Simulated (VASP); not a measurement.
Here is a VASP 6.6.1 calculation.

File INCAR:

```
PREC = Accurate
ENCUT = 500
EDIFF = 1E-6
ISMEAR = -1
SIGMA = 0.05
LREAL = False
LASPH = True
NELM = 120
ALGO = Normal
ISIF = 2
LWAVE = False
LCHARG = True
GGA = PE
LELF = True
LVHAR = True
NBANDS = 16
GGA_COMPAT = False
```

The input KPOINTS:

```
Automatic mesh
0
Gamma
  11 11 6
```

File POSCAR:

```
Ir
1.0
    2.8081133047      0.0000000000      0.0000000000
   -1.4040566524      2.4318974586      0.0000000000
    0.0000000000      0.0000000000      4.2837984000
Ir
2
Direct
    0.3333333333      0.6666666667      0.2500000000
    0.6666666667      0.3333333333      0.7500000000
```

Potentials or basis: VASP PAW PBE potentials, release 64 (Ir).

Run with:

```bash
$ cat potpaw_PBE.64/Ir/POTCAR > POTCAR
$ mpirun -np 1 vasp_std > vasp.out
```

Predict the band gap on the k mesh.

zero (bands 9 and 10 overlap by 2.87 eV).

What does it give for the pressure?

0.9 GPa.

Stress tensor (GPa, compression positive):
```
-5.11  0.00  0.00
 0.00 -5.11  0.00
 0.00  0.00 13.03
```

Caveat: the stress differs along the axes, from -5 to 13 GPa; spin-orbit coupling is left out, which moves the levels of the heavy elements.

Run time: the PBE single point behind this (2 atoms in its input) needed 37 s of wall time on one MPI rank of Intel Xeon 8259CL. The host was shared, so the time is rough.
